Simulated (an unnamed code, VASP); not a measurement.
# NiO2: VASP beside the unnamed code

```
CELL_PARAMETERS angstrom
1.41067 0.81445 5.31985
-1.41067 0.81445 5.31985
0.00000 -1.62890 5.31985
ATOMIC_POSITIONS crystal
Ni 0.00000 0.00000 0.00000
O 0.72568 0.72568 0.72568
O 0.27432 0.27432 0.27432
```

Alike in both runs: task single point; functional r2SCAN; k mesh 12 × 12 × 12; occupations gaussian, width 0.02 eV; no spin polarisation.

```csv
,VASP,unnamed code
version,VASP 6.6.1,unnamed code
potentials or method,"VASP PAW PBE potentials, release 64 (Ni_sv_GW, O)","scalar-relativistic, plane waves, PAW"
plane-wave cutoff (eV),770,500
valence electrons in the cell,30,30
```

VASP gave:

* gap on the k mesh at the Fermi level (eV): 1.58
* least direct gap on the mesh (eV): 1.79
* pressure (GPa): -6.4
* traceless stress, the component that is largest in VASP (GPa): 2.48
* rms of the force components (eV/Å): 0.165

Q: Estimate the unnamed code's values.

A: gap on the k mesh at the Fermi level (eV): 1.60; least direct gap on the mesh (eV): 1.81; pressure (GPa): -6.8; traceless stress, the component that is largest in VASP (GPa): 2.95; rms of the force components (eV/Å): 0.187.

VASP's potentials were made for PBE, not for r2SCAN. Atom by atom the forces differ by 0.022 eV/Å (rms over components).

Time and hardware:

- unnamed code: 67 s of wall time on 1 thread of an Arm Neoverse V2, started by `dft run input.yaml --threads 1 --pin off --max-ram 2560MiB --backend cpu --events-out ev --progress --plain --runs-dir out`.

Each time is that of a single run on a shared host, so it is rough. A time includes anything else that the run computed. The unnamed code was a development build. These times show the scale of the cost.
